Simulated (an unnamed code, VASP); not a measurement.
## Two plane-wave programs on HfTi3N4

```
Hf Ti N
1.0
     3.07378    0.00000    0.00000
     0.00000    3.07378    0.00000
     0.00000    0.00000    8.67570
Hf Ti N
1 3 4
Direct
  0.00000 0.00000 0.00000
  0.50000 0.50000 0.26374
  0.00000 0.00000 0.50000
  0.50000 0.50000 0.73626
  0.00000 0.00000 0.25579
  0.50000 0.50000 0.50000
  0.00000 0.00000 0.74421
  0.50000 0.50000 0.00000
```

Alike in both runs: task single point; functional PBE; k mesh 8 × 8 × 4; occupations gaussian, width 0.2 eV; no spin polarisation.

|  | VASP | unnamed code |
| --- | --- | --- |
| version | VASP 6.6.1 | unnamed code |
| potentials or method | VASP PAW PBE potentials, release 64 (Hf_pv, Ti_sv, N) | scalar-relativistic, plane waves, PAW |
| plane-wave cutoff (eV) | 600 | 420 |
| valence electrons in the cell | 66 | 82 |

The unnamed code gave:

| Quantity | Value |
| --- | --- |
| gap on the k mesh at the Fermi level (eV) | none |
| pressure (GPa) | 0.2 |
| traceless stress, the component that is largest in VASP (GPa) | -0.93 |
| rms of the force components (eV/Å) | 0.013 |

Q: Estimate VASP's values.

A: gap on the k mesh at the Fermi level (eV): none; pressure (GPa): -0.4; traceless stress, the component that is largest in VASP (GPa): -0.89; rms of the force components (eV/Å): 0.024.

Atom by atom the forces differ by 0.025 eV/Å (rms over components). A gap of «none» marks a metal or a gap that the smearing closes. The functional is the same, so the differences come from potentials, cutoffs and numerics. VASP's potentials hold 66 valence electrons a cell and the unnamed code's 82, so a difference there can come from the potentials and not from the codes.

Neither program's run includes spin-orbit coupling.

Run times:

- unnamed code: 12 s of wall time on 1 thread of an Arm Neoverse V1, started by `dft run input.yaml --threads 1 --pin off --max-ram 2560MiB --backend cpu --events-out ev --progress --plain --runs-dir out`.

Each run was timed once on a shared host, so it is rough. A run may also have computed things that aren't shown. The unnamed code was a development build.
